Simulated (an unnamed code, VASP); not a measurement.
**Two plane-wave programs on CuI**

File POSCAR:

```
CuI
1.0
    0.0176845497      3.0146534822      3.0146534822
    3.0146534822      0.0176845497      3.0146534822
    3.0146534822      3.0146534822      0.0176845497
Cu I
1 1
Direct
    0.0006916584      0.0006916584      0.0006916584
    0.2493083416      0.2493083416      0.2493083416
```

Contents of INCAR.step1:

```
ALGO     = Normal         # electronic algorithm
EDIFF    = 1E-4           # SCF threshold, eV
ENCUT    = 520            # plane-wave cutoff, eV
GGA      = PE             # functional
ISMEAR   = 0              # smearing method
LASPH    = T              # aspherical terms in the spheres
LCHARG   = F              # write CHGCAR
LREAL    = F              # projectors in reciprocal space
LWAVE    = T              # write WAVECAR
NBANDS   = 16             # bands
NELM     = 60             # most SCF steps
PREC     = Accurate       # precision mode
SIGMA    = 0.01           # smearing width, eV
```

File INCAR.step2:

```
ALGO     = Normal         # electronic algorithm
EDIFF    = 1E-6           # SCF threshold, eV
ENCUT    = 520            # plane-wave cutoff, eV
ISIF     = 2              # what is computed and relaxed
ISMEAR   = 0              # smearing method
ISTART   = 1            
LASPH    = T              # aspherical terms in the spheres
LCHARG   = F              # write CHGCAR
LMIXTAU  = T            
LREAL    = F              # projectors in reciprocal space
LWAVE    = F              # write WAVECAR
METAGGA  = R2SCAN         # meta-GGA
NBANDS   = 16             # bands
NELM     = 60             # most SCF steps
PREC     = Accurate       # precision mode
SIGMA    = 0.01           # smearing width, eV
```

KPOINTS

```
k-points
0
Gamma
  8 8 8
```

Input for the unnamed code:

```yaml
crystal:
  lattice:
    - [0.0176845497, 3.0146534822, 3.0146534822]
    - [3.0146534822, 0.0176845497, 3.0146534822]
    - [3.0146534822, 3.0146534822, 0.0176845497]
  atoms:
    - { symbol: Cu, position: [0.0006916584, 0.0006916584, 0.0006916584] }
    - { symbol: I, position: [0.2493083416, 0.2493083416, 0.2493083416] }
kpoints:
  mp_grid: { grid: [8, 8, 8] }
  band_path:
    path:
      - [0.0, 0.0, 0.0]
      - [-0.5, -0.5, 0.0]
      - [-0.375, -0.375, 0.25]
      - [-0.375, 0.0, 0.375]
      - [0.0, 0.0, 0.5]
      - [-0.5, -0.25, 0.25]
    npoints: 1
hamiltonian:
  xc: r2scan
scf:
  occupations: { method: fixed }
  n_extra_bands: 4
output:
  forces: true
  stress: true
  eigenvalues: true
  write_density: true
  write_potential: true
  elf: true
  volumetric_format: npy
```

Change from the starting cell: epitaxial_111 strain -0.5%.

Alike in both runs: task single point; functional r2SCAN; k mesh 8 × 8 × 8; no spin polarisation.

|  | VASP | unnamed code |
| --- | --- | --- |
| version | VASP 6.6.1 | unnamed code |
| potentials or method | VASP PAW PBE potentials, release 64 (Cu, I) | plane waves, PAW |
| plane-wave cutoff (eV) | 520 | 500 |
| occupations | gaussian, width 0.01 eV | fixed |
| valence electrons in the cell | 18 | 36 |

VASP gave:

- gap on the k mesh at the Fermi level (eV): 1.69
- pressure (GPa): 0.2
- traceless stress, the component that is largest in VASP (GPa): -0.14

**Question.** Which values does the unnamed code return?

**Answer.** gap on the k mesh at the Fermi level (eV): 1.68; pressure (GPa): 0.2; traceless stress, the component that is largest in VASP (GPa): -0.13.

VASP's potentials were made for PBE, not for r2SCAN. VASP's potentials hold 18 valence electrons a cell and the unnamed code's 36, so a difference there can come from the potentials and not from the codes.

Neither program's run includes spin-orbit coupling.

Time and hardware:

|  | unnamed code | VASP |
| --- | --- | --- |
| wall time | 28 s | not given |
| run on | 2 threads | 1 core |
| processor | Arm Neoverse N1 | Intel Xeon 6975P-C (Granite Rapids) |
| launch command | `dft run input.yaml --threads 2 --pin off --max-ram 2211MiB --backend cpu --events-out ev --progress --plain --runs-dir out` | `mpirun -np 1 vasp_std > vasp.out` |

Each time is that of a single run on a shared host, so it is rough. A time includes anything else that the run computed. The unnamed code was a development build. These times show the scale of the cost.
